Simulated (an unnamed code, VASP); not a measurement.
# TaN: VASP beside the unnamed code

```
Ta N
1.0
     3.27749    0.00000    0.00000
    -1.63874    2.83839    0.00000
     0.00000    0.00000    6.09580
Ta N
2 2
Direct
  0.33333 0.66667 0.03049
  0.66667 0.33333 0.53049
  0.33333 0.66667 0.35451
  0.66667 0.33333 0.85451
```

Alike in both runs: task single point; functional PBE; k mesh 18 × 18 × 8; occupations gaussian, width 0.15 eV; no spin polarisation.

|  | VASP | unnamed code |
| --- | --- | --- |
| version | VASP 6.6.1 | unnamed code |
| potentials or method | VASP PAW PBE potentials, release 64 (Ta_pv, N) | scalar-relativistic, plane waves, PAW |
| plane-wave cutoff (eV) | 520 | 520 |
| valence electrons in the cell | 32 | 36 |

```tsv
	VASP	unnamed code	unnamed code less VASP
gap on the k mesh at the Fermi level (eV)	none	none	-
pressure (GPa)	-14.0	-14.4	-0.46
traceless stress, the component that is largest in VASP (GPa)	5.43	5.07	-0.360
rms of the force components (eV/Å)	0.320	0.300	-0.0202
```

Atom by atom the forces differ by 0.020 eV/Å (rms over components). A gap of «none» marks a metal or a gap that the smearing closes. The functional is the same, so the differences come from potentials, cutoffs and numerics. VASP's potentials hold 32 valence electrons a cell and the unnamed code's 36, so a difference there can come from the potentials and not from the codes.

Spin-orbit coupling is off throughout.

How long it took:

- unnamed code: 24 s of wall time on 2 threads of an Arm Neoverse N1, started by `dft run input.yaml --threads 2 --pin off --max-ram 4096MiB --backend cpu --events-out ev --progress --plain --runs-dir out`.

Each run was timed once on a host shared with other jobs, which can slow it. A time includes anything else that the run computed. The unnamed code was a development build.
